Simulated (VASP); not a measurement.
Here is a VASP 6.6.1 calculation.

Contents of INCAR:

```
SYSTEM = Fe
  PREC = Accurate
  ENCUT = 520
  EDIFF = 1E-7
  ISMEAR = -1
  SIGMA = 0.08
  LREAL = .False.
  LASPH = .True.
  NELM = 150
  ALGO = Normal
  ISIF = 2
  LWAVE = .False.
  LCHARG = .True.
  ISPIN = 2
  MAGMOM = 2.5 2.5 2.5
  LORBIT = 11
  LMAXMIX = 4
  LDIPOL = .True.
  IDIPOL = 3
  DIPOL = 0.5 0.5 0.500
  GGA = PS
  LELF = .True.
  LVHAR = .True.
  LVACPOTAV = .True.
  NBANDS = 23
```

The input KPOINTS:

```
Automatic mesh
0
Gamma
  14 8 1
  0 0 0
```

The input POSCAR:

```
Fe
1.0
    2.4145914292      0.0000000000      0.0000000000
    0.0000000000      3.9430112925      0.0000000000
    0.0000000000      0.0000000000     18.2765000000
Fe
3
Direct
    0.3830401176      0.0000000000      0.4403597144
    1.0000001239      0.5000000000      0.5000000422
    0.6169597580      0.0000000000      0.5596402432
```

Potentials or basis: VASP PAW PBE potentials, release 64 (Fe).

Launch:

```sh
$ cat potpaw_PBE.64/Fe/POTCAR > POTCAR
$ mpirun -np 1 vasp_std > vasp.out
```

(1) What does it give for the largest force?

(2) What does it give for the site moments?

(3) What does it give for the net moment?

## Answers

(1) 0.028 eV/Å.

(2) Fe +2.74, +2.41 μB.

(3) 8.18 μB per cell.

Caveat: the PAW data sets were made with another functional, which shifts forces and pressure a little.

Run time: the PBEsol single point behind this (3 atoms in its input) took 14 min of wall time on one MPI rank of virtual AMD Turin. The host was shared with other jobs, which can slow a run.
